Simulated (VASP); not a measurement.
# CdI2 in VASP: single point with PBE+D4

Aim: the single point of CdI2 with PBE+D4.

All numbers are computed with VASP 6.6.1; they aren't measurements. Logs are shortened: lines on timing, memory, paths and dates and some standing lists are left out, and cuts for length are marked.

### Step 1. The cell of the first run

The cell holds a slab with vacuum, 3 atoms: a = 4.180 Å, b = 4.180 Å, c = 28.680 Å, α = 90.00°, β = 90.00°, γ = 120.00°.

### Step 2. Single point, PBE+D4

The input, INCAR:

```
PREC = Accurate ; ENCUT = 400
EDIFF = 1E-6 ; ISMEAR = 0
SIGMA = 0.04 ; LREAL = False
LASPH = True ; NELM = 120
ALGO = Normal ; ISIF = 2
LWAVE = False ; LCHARG = True
LDIPOL = True ; IDIPOL = 3
DIPOL = 0.5 0.5 0.325 ; GGA = PE
IVDW = 13 ; LELF = True
LVHAR = True ; LVACPOTAV = True
NBANDS = 20 ; GGA_COMPAT = False
NELMDL = -8
```

The input, KPOINTS:

```
regular mesh
0
Gamma
  12 12 1
```

The input, POSCAR:

```
CdI2
1.0
    4.1798608472      0.0000000000      0.0000000000
   -2.0899304236      3.6198656779      0.0000000000
    0.0000000000      0.0000000000     28.6800000000
I Cd
2 1
Direct
    0.3333333333      0.6666666667      0.2639470525
    0.6666666667      0.3333333333      0.3866460014
    0.0000000000      0.0000000000      0.3253421504
```

Potentials or basis: VASP PAW PBE potentials, release 64 (I, Cd).

Started as:

```console
$ cat potpaw_PBE.64/I/POTCAR potpaw_PBE.64/Cd/POTCAR > POTCAR
$ mpirun -np 1 vasp_std > vasp.out
```

OUTCAR:

```text
PREC = Accurate
   ENCUT = 400
   EDIFF = 1E-6
   ISMEAR = 0
   LREAL = False
   LASPH = True
   NELM = 120
   ISIF = 2
   GGA = PE
   IVDW = 13
   NELMDL = -8

 ion  position               nearest neighbor table
   1  0.333  0.667  0.264-   3 2.99   3 2.99   3 2.99
   2  0.667  0.333  0.387-   3 2.99   3 2.99   3 2.99
   3  0.000  0.000  0.325-   2 2.99   2 2.99   2 2.99   1 2.99   1 2.99   1 2.99

  LATTYP: Found a hexagonal cell.
 ALAT       =     4.1798608472
 C/A-ratio  =     6.8614724385

  Lattice vectors:

 A1 = (   4.1798608472,   0.0000000000,   0.0000000000)
 A2 = (  -2.0899304236,   3.6198656779,   0.0000000000)
 A3 = (   0.0000000000,   0.0000000000,  28.6800000000)

Analysis of symmetry for initial positions (statically):
=====================================================================
 Subroutine PRICEL returns:
 Original cell was already a primitive cell.

 Routine SETGRP: Setting up the symmetry group for a
 hexagonal supercell.

 Subroutine GETGRP returns: Found  6 space group operations
 (whereof  6 operations were pure point group operations)
 out of a pool of 24 trial point group operations.

The static configuration has the point symmetry C_3v.

Analysis of symmetry for dynamics (positions and initial velocities):
=====================================================================
 Subroutine PRICEL returns:
 Original cell was already a primitive cell.

 Routine SETGRP: Setting up the symmetry group for a
 hexagonal supercell.

 Subroutine GETGRP returns: Found  6 space group operations
 (whereof  6 operations were pure point group operations)
 out of a pool of 24 trial point group operations.

The dynamic configuration has the point symmetry C_3v.

 Subroutine INISYM returns: Found  6 space group operations
 (whereof  6 operations are pure point group operations),
 and found     1 'primitive' translations

----------------------------------------------------------------------------------------

                                     Primitive cell

  volume of cell :     433.9437

  direct lattice vectors                    reciprocal lattice vectors
     4.179860847  0.000000000  0.000000000     0.239242414  0.138126672  0.000000000
    -2.089930424  3.619865678  0.000000000     0.000000000  0.276253344  0.000000000
     0.000000000  0.000000000 28.680000000     0.000000000  0.000000000  0.034867503

  length of vectors
     4.179860847  4.179860847 28.680000000     0.276253344  0.276253344  0.034867503

  position of ions in fractional coordinates (direct lattice)
     0.333333333  0.666666667  0.263947053
     0.666666667  0.333333333  0.386646001
     0.000000000  0.000000000  0.325342150

  ion indices of the primitive-cell ions
   primitive index   ion index
                 1           1
                 2           2
                 3           3

----------------------------------------------------------------------------------------

 KPOINTS: regular mesh

Automatic generation of k-mesh.
 Grid dimensions read from file:
 generate k-points for:   12   12    1

 Generating k-lattice:

  Cartesian coordinates                     Fractional coordinates (reciprocal lattice)
     0.019936868  0.011510556  0.000000000     0.083333333  0.000000000  0.000000000
     0.000000000  0.023021112  0.000000000     0.000000000  0.083333333  0.000000000
     0.000000000  0.000000000  0.034867503     0.000000000  0.000000000  1.000000000

  Length of vectors
     0.023021112  0.023021112  0.034867503

  Shift w.r.t. Gamma in fractional coordinates (k-lattice)
     0.000000000  0.000000000  0.000000000

 Subroutine IBZKPT returns following result:
 ===========================================

 Found     19 irreducible k-points:

 Following reciprocal coordinates:
            Coordinates               Weight
  0.000000  0.000000  0.000000      1.000000
  0.083333 -0.000000  0.000000      6.000000
  0.166667 -0.000000  0.000000      6.000000
  0.250000  0.000000  0.000000      6.000000
  0.333333  0.000000  0.000000      6.000000
  0.416667 -0.000000  0.000000      6.000000
[... 11 lines left out ...]
  0.333333  0.250000  0.000000     12.000000
  0.333333  0.333333  0.000000      2.000000
   k-points           NKPTS =     19   k-points in BZ     NKDIM =     19   number of bands    NBANDS=     20
   number of dos      NEDOS =    301   number of ions     NIONS =      3
   total plane-waves  NPLWV = 150528
   dimension x,y,z NGX =    28 NGY =   28 NGZ =  192
   dimension x,y,z NGXF=    56 NGYF=   56 NGZF=  384
   ions per type =               2   1
   NGX,Y,Z   is equivalent  to a cutoff of  11.14, 11.14, 11.13 a.u.
   NGXF,Y,Z  is equivalent  to a cutoff of  22.27, 22.27, 22.26 a.u.
 SYSTEM =  unknown system
   PREC   = accura    normal or accurate (medium, high low for compatibility)
   ISTART =      0    job   : 0-new  1-cont  2-samecut
   ICHARG =      2    charge: 1-file 2-atom 10-const
   ISPIN  =      1    spin polarized calculation?
   LNONCOLLINEAR =      F non collinear calculations
   LSORBIT =      F    spin-orbit coupling
   LASPH  =      T    aspherical Exc in radial PAW
   ENCUT  =  400.0 eV  29.40 Ry    5.42 a.u.   6.82  6.82 46.77*2*pi/ulx,y,z
   NELM   =    120;   NELMIN=  2; NELMDL= -8     # of ELM steps
   EDIFF  = 0.1E-05   stopping-criterion for ELM
   LREAL  =      F    real-space projection
   EDIFFG = 0.1E-04   stopping-criterion for IOM
   NSW    =      0    number of steps for IOM
   IBRION =     -1    ionic relax: 0-MD 1-quasi-New 2-CG
   NFREE  =      0    steps in history (QN), initial steepest desc. (CG)
   ISIF   =      2    stress and relaxation
   ISYM   =      2    0-nonsym 1-usesym 2-fastsym
   POTIM  = 0.5000    time-step for ionic-motion
   TEBEG  =    0.0;   TEEND  =   0.0 temperature during run
   PSTRESS=    0.0 pullay stress
   NELECT =      26.0000    total number of electrons
   NUPDOWN=      -1.0000    fix difference up-down
   EMIN   =  10.00;   EMAX   =-10.00  energy-range for DOS
   EFERMI =   0.00;   METHOD = LEGACY
   ISMEAR =     0;   SIGMA  =   0.04  broadening in eV -4-tet -1-fermi 0-gaus
   EFERMI_NEDOS =   21; number of points for ismear=-14 and -15
   IALGO  =     38    algorithm
   IMIX   =      4    mixing-type and parameters
     AMIX     =   0.40;   BMIX     =  1.00
     AMIX_MAG =   1.60;   BMIX_MAG =  1.00
  volume/ion in A,a.u.               =     144.65       976.13
  Fermi-wavevector in a.u.,A,eV,Ry     =   0.640602  1.210562  5.583431  0.410371
  Thomas-Fermi vector in A             =   1.706664
   LORBIT       =      0    0 simple, 1 ext, 2 COOP (PROOUT), +10 PAW based schemes
   GGA     = PE    functional components
   LHFCALC =     F    Hartree Fock is set to
   AEXX    =    0.0000 exact exchange contribution
   IVDW    =    13    specifies the selected vdW correction
   LEPSILON=     F    determine dielectric tensor
   LRPA    =     F    only Hartree local field effects (RPA)
 non-spin polarized calculation
 Gauss-broadening in eV      SIGMA  =   0.04
  energy-cutoff  :      400.00
  volume of cell :      433.94
 maximum number of plane-waves:      7929
 NGX is ok and might be reduce to    28
   NGX = 13   NGY = 13   NGZ = 93

 number of electron      25.9999999 magnetization

 dipolmoment           0.000000      0.000000     -0.000502 electrons x Angstroem

 Free energy of the ion-electron system (eV)
  ---------------------------------------------------
  ext. energy  EPLUGINS =         0.00000000
  ---------------------------------------------------
  free energy    TOTEN  =        -5.49194579 eV

  energy without entropy =       -5.49194579  energy(sigma->0) =       -5.49194579

 E-fermi :  -3.9339     XC(G=0):  -2.4446

 val. band max:       -4.1303567192   @ k =   0.0000   0.0000   0.0000
 cond. band min:      -1.7634614016   @ k =   0.5000   0.0000   0.0000
 fundamental gap:      2.3668953175
 Fermi energy:        -3.9339329186

 k-point     1 :       0.0000    0.0000    0.0000
  band No.  band energies     occupation
      1     -16.2242      2.00000
      2     -15.7437      2.00000
      3     -11.7649      2.00000
      4     -11.7649      2.00000
      5     -11.6518      2.00000
      6     -11.5700      2.00000
[... 12 lines left out ...]
     19       2.2553      0.00000
     20       2.5104      0.00000

 k-point     2 :       0.0833   -0.0000    0.0000
  band No.  band energies     occupation
      1     -16.1888      2.00000
      2     -15.7317      2.00000
      3     -11.7589      2.00000
      4     -11.7518      2.00000
      5     -11.6443      2.00000
      6     -11.5719      2.00000
[... 12 lines left out ...]
     19       2.3049      0.00000
     20       2.5803      0.00000

 k-point     3 :       0.1667   -0.0000    0.0000
  band No.  band energies     occupation
      1     -16.0889      2.00000
      2     -15.6990      2.00000
      3     -11.7448      2.00000
      4     -11.7161      2.00000
      5     -11.6224      2.00000
      6     -11.5757      2.00000
[... 12 lines left out ...]
     19       2.5543      0.00000
     20       2.7994      0.00000

 k-point     4 :       0.2500    0.0000    0.0000
  band No.  band energies     occupation
      1     -15.9440      2.00000
      2     -15.6541      2.00000
      3     -11.7319      2.00000
      4     -11.6781      2.00000
      5     -11.5877      2.00000
      6     -11.5678      2.00000
[... 314 lines left out ...]
 k-point    18 :       0.3333    0.2500    0.0000
  band No.  band energies     occupation
      1     -15.5630      2.00000
      2     -15.5444      2.00000
      3     -11.6415      2.00000
      4     -11.6167      2.00000
      5     -11.5562      2.00000
      6     -11.5280      2.00000
[... 12 lines left out ...]
     19       4.0319      0.00000
     20       4.0775      0.00000

 k-point    19 :       0.3333    0.3333    0.0000
  band No.  band energies     occupation
      1     -15.5432      2.00000
      2     -15.5351      2.00000
      3     -11.6071      2.00000
      4     -11.6065      2.00000
      5     -11.5417      2.00000
      6     -11.5279      2.00000
[... 12 lines left out ...]
     19       4.1667      0.00000
     20       4.2859      0.00000

------------------------ aborting loop because EDIFF is reached ----------------------------------------

  DFT-D4 for vdW energy calculation

  Edisp (eV):   -0.84553

  FORCE on cell =-STRESS in cart. coord.  units (eV):
  Direction    XX          YY          ZZ          XY          YZ          ZX
  --------------------------------------------------------------------------------------
  -------------------------------------------------------------------------------------
  Total       0.46221     0.46221    -0.04651     0.00000     0.00000    -0.00000
  in kB       1.70656     1.70656    -0.17173     0.00000     0.00000    -0.00000
  external pressure =        1.08 kB  Pullay stress =        0.00 kB

 VOLUME and BASIS-vectors are now :
 -----------------------------------------------------------------------------
  energy-cutoff  :      400.00
  volume of cell :      433.94
      direct lattice vectors                 reciprocal lattice vectors
     4.179860847  0.000000000  0.000000000     0.239242414  0.138126672  0.000000000
    -2.089930424  3.619865678  0.000000000     0.000000000  0.276253344  0.000000000
     0.000000000  0.000000000 28.680000000     0.000000000  0.000000000  0.034867503

 POSITION                                       TOTAL-FORCE (eV/Angst)
 -----------------------------------------------------------------------------------
     -0.00000      2.41324      7.57000         0.000000      0.000000     -0.019589
      2.08993      1.20662     11.08901        -0.000000     -0.000000      0.028031
      0.00000      0.00000      9.33081         0.000000     -0.000000     -0.008442
 -----------------------------------------------------------------------------------
    total drift:                                0.000000      0.000000      0.000136

  FREE ENERGIE OF THE ION-ELECTRON SYSTEM (eV)
  ---------------------------------------------------
  free  energy   TOTEN  =        -6.3374784336 eV

  energy  without entropy=       -6.3374784336  energy(sigma->0) =       -6.33747843

 vacuum level on the upper side and lower side of the slab         2.024         2.030
```

Wall time 4.3 min (1 thread of Intel Xeon 8481C, shared host); peak memory 0.41 GiB.

Results:

```
Free energy                : -6.3375 eV
Largest force              : 0.028 eV/Å
Band gap on the k mesh     : 2.37 eV (least direct gap 2.65 eV)
Dispersion energy per atom : -0.282 eV
```

Forces in eV/Å, atoms in the order of the input:
```
I    0.000  0.000 -0.020
I    0.000  0.000  0.028
Cd   0.000  0.000 -0.008
```

Caveat: spin-orbit coupling is left out, which moves the levels of the heavy elements.
